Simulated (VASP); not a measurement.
# Mg (I4/mmm) in VASP: notebook, part 2 of 2

VASP 6.6.1. The steps go on from the part before.

## 4. Relaxation of cell and atoms, PBE (atoms taken out)

INCAR

```
SYSTEM = Mg
PREC = Accurate ; ENCUT = 600
EDIFF = 1E-7 ; ISMEAR = 0
SIGMA = 0.1 ; LREAL = .FALSE.
LASPH = .TRUE. ; NELM = 120
ALGO = Normal ; ISIF = 3
LWAVE = .FALSE. ; LCHARG = .FALSE.
GGA = PE ; IBRION = 2
NSW = 90 ; EDIFFG = -0.0325
GGA_COMPAT = .FALSE. ; NELMIN = 4
```

KPOINTS

```
regular mesh
0
G
  6 6 6
  0 0 0
```

POSCAR

```
Mg
1.0
   -2.2731760000      2.2731760000      4.2422110000
    2.2731760000     -2.2731760000      4.2422110000
    2.2731760000      2.2731760000     -4.2422110000
Mg
3
Direct
    0.5000000000      0.5000000000      0.0000000000
    0.2500000000      0.7500000000      0.5000000000
    0.7500000000      0.2500000000      0.5000000000
```

Potentials or basis: VASP PAW PBE potentials, release 64 (Mg).

The run is started by

```
$ cat potpaw_PBE.64/Mg/POTCAR > POTCAR
$ mpirun -np 1 vasp_std > vasp.out
```

OUTCAR:

```text
SYSTEM = Mg
   PREC = Accurate
   ENCUT = 600
   EDIFF = 1E-7
   ISMEAR = 0
   LREAL = .FALSE.
   LASPH = .TRUE.
   NELM = 120
   ISIF = 3
   GGA = PE
   IBRION = 2
   NSW = 90
   EDIFFG = -0.0325
   NELMIN = 4

 ion  position               nearest neighbor table
   1  0.500  0.500  0.000-   2 3.11   3 3.11   2 3.11   3 3.11   2 3.11   3 3.11   2 3.11   3 3.11

   2  0.250  0.750  0.500-   1 3.11   1 3.11   1 3.11   1 3.11   3 3.21   3 3.21   3 3.21   3 3.21

   3  0.750  0.250  0.500-   1 3.11   1 3.11   1 3.11   1 3.11   2 3.21   2 3.21   2 3.21   2 3.21

  LATTYP: Found a body centered tetragonal cell.
 ALAT       =     4.5463520000
 C/A-ratio  =     1.8662043766

  Lattice vectors:

 A1 = (  -2.2731760000,   2.2731760000,   4.2422110000)
 A2 = (   2.2731760000,  -2.2731760000,   4.2422110000)
 A3 = (   2.2731760000,   2.2731760000,  -4.2422110000)

Analysis of symmetry for initial positions (statically):
=====================================================================
 Subroutine PRICEL returns:
 Original cell was already a primitive cell.

 Routine SETGRP: Setting up the symmetry group for a
 body centered tetragonal supercell.

 Subroutine GETGRP returns: Found 16 space group operations
 (whereof 16 operations were pure point group operations)
 out of a pool of 16 trial point group operations.

The static configuration has the point symmetry D_4h.

Analysis of symmetry for dynamics (positions and initial velocities):
=====================================================================
 Subroutine PRICEL returns:
 Original cell was already a primitive cell.

 Routine SETGRP: Setting up the symmetry group for a
 body centered tetragonal supercell.

 Subroutine GETGRP returns: Found 16 space group operations
 (whereof 16 operations were pure point group operations)
 out of a pool of 16 trial point group operations.

The dynamic configuration has the point symmetry D_4h.

[... 126 lines left out ...]
   LHFCALC =     F    Hartree Fock is set to
   AEXX    =    0.0000 exact exchange contribution
   IVDW    =     0    specifies the selected vdW correction
   LEPSILON=     F    determine dielectric tensor
   LRPA    =     F    only Hartree local field effects (RPA)
 conjugate gradient relaxation of ions
 non-spin polarized calculation
 Gauss-broadening in eV      SIGMA  =   0.10
  energy-cutoff  :      600.00
  volume of cell :       87.68
 maximum number of plane-waves:      2948
 NGX is ok and might be reduce to    48
   NGX = 21   NGY = 21   NGZ = 21

--------------------------------------- Ionic step        1  -------------------------------------------

 number of electron       6.0000000 magnetization

 Free energy of the ion-electron system (eV)
  ---------------------------------------------------
  ext. energy  EPLUGINS =         0.00000000
  ---------------------------------------------------
  free energy    TOTEN  =        -3.64999727 eV

  energy without entropy =       -3.64306377  energy(sigma->0) =       -3.64653052

------------------------ aborting loop because EDIFF is reached ----------------------------------------

  FORCE on cell =-STRESS in cart. coord.  units (eV):
  Direction    XX          YY          ZZ          XY          YZ          ZX
  --------------------------------------------------------------------------------------
  -------------------------------------------------------------------------------------
  Total       -0.6399108     -0.6399108     -0.3754112      0.0000000     -0.0000000      0.0000000
  in kB      -11.6926155    -11.6926155     -6.8596096      0.0000000     -0.0000000      0.0000000
  external PRESSURE =     -10.0816136 kB  Pullay stress =       0.0000000 kB
[... 172 lines left out ...]
--------------------------------------- Ionic step        6  -------------------------------------------

 number of electron       6.0000000 magnetization

 Free energy of the ion-electron system (eV)
  ---------------------------------------------------
  ext. energy  EPLUGINS =         0.00000000
  ---------------------------------------------------
  free energy    TOTEN  =        -3.66506179 eV

  energy without entropy =       -3.65755417  energy(sigma->0) =       -3.66130798

 E-fermi :   1.4839     XC(G=0):  -7.7971

 val. band max:        1.3227373637   @ k =   0.5000   0.5000   0.0000
 cond. band min:       1.4893045110   @ k =  -0.3333   0.3333   0.0000
 fundamental gap:      0.1665671473
 Fermi energy:         1.4839328129

 k-point     1 :       0.0000    0.0000    0.0000
  band No.  band energies     occupation
      1      -4.6147      2.00000
      2       2.5283      0.00000
      3       3.6560      0.00000
      4       3.6560      0.00000
      5       4.0728      0.00000
      6       4.7563      0.00000
      7       4.7563      0.00000
[... 221 lines left out ...]
 k-point    24 :      -0.1667   -0.3333    0.1667
  band No.  band energies     occupation
      1      -3.9119      2.00000
      2       0.0615      2.00000
      3       1.1993      1.99994
      4       2.9170      0.00000
      5       4.0058      0.00000
      6       5.2469      0.00000
      7       5.8878      0.00000

 [... further k-points ...]
[... 5 lines left out ...]
  --------------------------------------------------------------------------------------
  -------------------------------------------------------------------------------------
  Total       -0.0135343     -0.0135343      0.0503776      0.0000000      0.0000000      0.0000000
  in kB       -0.2586688     -0.2586688      0.9628206      0.0000000      0.0000000      0.0000000
  external PRESSURE =       0.1484944 kB  Pullay stress =       0.0000000 kB
[... 18 lines left out ...]
  FREE ENERGIE OF THE ION-ELECTRON SYSTEM (eV)
  ---------------------------------------------------
  free  energy   TOTEN  =        -3.6650617860 eV

  energy  without entropy=       -3.6575541739  energy(sigma->0) =       -3.66130798

 reached required accuracy - stopping structural energy minimisation
```

OSZICAR:

```text
N       E                     dE             d eps       ncg     rms          rms(c)
DAV:   1     0.352605632493E+01    0.35261E+01   -0.20859E+03   420   0.676E+02
DAV:   2    -0.356424830243E+01   -0.70903E+01   -0.68509E+01   525   0.428E+01
DAV:   3    -0.366263606838E+01   -0.98388E-01   -0.97704E-01   581   0.622E+00
[... 39 lines left out ...]
DAV:   1    -0.366540190424E+01   -0.13468E-02   -0.20831E-02   560   0.685E-01    0.543E-02
DAV:   2    -0.366516715658E+01    0.23475E-03   -0.75854E-04   455   0.167E-01    0.302E-02
DAV:   3    -0.366506023356E+01    0.10692E-03   -0.52305E-04   483   0.883E-02    0.335E-03
DAV:   4    -0.366506172354E+01   -0.14900E-05   -0.20014E-05   455   0.306E-02    0.257E-03
DAV:   5    -0.366506178598E+01   -0.62439E-07   -0.58941E-07   525   0.483E-03
   6 F= -.36650618E+01 E0= -.36613080E+01  d E =-.158275E-02
```

It took 2 min on 1 thread of Intel Xeon Platinum 8375C at 2.90GHz (Ice Lake), shared host; peak memory 0.33 GiB.

Results:

| Quantity | Value |
| --- | --- |
| Free energy | -3.6651 eV |
| Relaxed volume | 27.94 Å³/atom |
| Relaxed cell | a = 5.283 Å, b = 5.283 Å, c = 5.283 Å, α = 130.27°, β = 130.27°, γ = 72.97° |
| Space group after relaxing (to 0.1 Å) | I4/mmm (No. 139) |
| Energy gained by relaxing | 5.0 meV/atom |
| Ionic steps | 6 |
| Pressure after relaxing | 0.0 GPa |
| Band gap on the k mesh | zero (bands 3 and 4 overlap by 3.49 eV) |

Stress tensor (GPa, compression positive):
```
-0.03  0.00  0.00
 0.00 -0.03  0.00
 0.00  0.00  0.10
```

The path:
```tsv
step	energy change (eV)	largest force (eV/Å)	pressure (GPa)	volume (Å³)
1	0.0000	0.0000	-1.01	87.68
2	-0.0111	0.0000	-0.42	85.37
3	-0.0135	0.0000	0.02	83.87
4	-0.0135	0.0000	0.05	83.77
5	-0.0141	0.0000	0.04	83.79
6	-0.0151	0.0000	0.01	83.83
```

Final structure:
```xyz
3
Lattice="-2.2212 2.2212 4.2477 2.2212 -2.2212 4.2477 2.2212 2.2212 -4.2477" Properties=species:S:1:pos:R:3 pbc="T T T"
Mg    2.2212    2.2212    0.0000
Mg    2.2212    0.0000    2.1238
Mg    0.0000    2.2212    2.1238
```

Caveat: the cell differs from its parent crystal (atoms taken out).

## 5. Summary

| task | cell | gap on the mesh (eV) | pressure (GPa) |
| --- | --- | --- | --- |
| single point | a = 5.278 Å, angles 130.1, 130.1, 73.2°, 3 atoms | none | 0.0 |
| single point | a = 5.323 Å, angles 129.4, 129.4, 74.3°, 3 atoms | none | -1.0 |
| relaxation of cell and atoms | relaxed from a = 5.323 Å, angles 129.4, 129.4, 74.3°, 3 atoms | none | 0.0 |

Alike in all rows: level PBE; potentials or basis VASP PAW PBE potentials, release 64 (Mg); no spin polarisation; k mesh 6 × 6 × 6; cutoff (eV) 600; smearing gaussian 0.1 eV.

Absolute energies hang on the potentials; compare differences alone.

The gap in the log of VASP goes by the Fermi energy; the results here count the filled bands.